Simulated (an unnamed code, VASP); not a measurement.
Sr4O3 in VASP and in the unnamed code

```
CELL_PARAMETERS angstrom
5.40818 0.00000 0.00000
0.00000 5.40818 0.00000
0.00000 0.00000 5.40818
ATOMIC_POSITIONS crystal
Sr 0.72069 0.72069 0.72069
Sr 0.27931 0.27931 0.72069
Sr 0.27931 0.72069 0.27931
Sr 0.72069 0.27931 0.27931
O 0.00000 0.00000 0.50000
O 0.50000 0.00000 0.00000
O 0.00000 0.50000 0.00000
```

Change from the starting cell: species swapped into the Ge3As4 type (P-43m, No. 215).

Alike in both runs: task relaxation of cell and atoms; functional PBE; k mesh 4 × 4 × 4; occupations gaussian, width 0.1 eV; no spin polarisation.

```csv
,VASP,unnamed code
version,VASP 6.6.1,unnamed code
potentials or method,"VASP PAW PBE potentials, release 64 (Sr_sv, O), cutoff 600 eV","scalar-relativistic, plane waves, PAW"
valence electrons in the cell,58,58
```

VASP gave:

```
gap on the k mesh at the Fermi level, each at its own relaxed structure (eV) : 0.43
relaxed volume (Å³/atom)                                                     : 26.87
relaxed cell length with the largest relative difference (Å)                 : 5.730
```

Q: What did the unnamed code give for the same quantities?

A: gap on the k mesh at the Fermi level, each at its own relaxed structure (eV): 0.42; relaxed volume (Å³/atom): 26.65; relaxed cell length with the largest relative difference (Å): 5.714.

Noted on VASP's run: the volume moved by over 15 %.

Time and hardware:

- unnamed code: 41 s of wall time on 1 thread of an Arm Neoverse V2, started by `dft run input.yaml --threads 1 --pin off --max-ram 2048MiB --backend cpu --events-out ev --progress --plain --runs-dir out`.

Each time is that of a single run on a host shared with other jobs, which can slow it. The unnamed code's time covers its whole relaxation, of 8 steps. The unnamed code was a development build. These times show the scale of the cost.
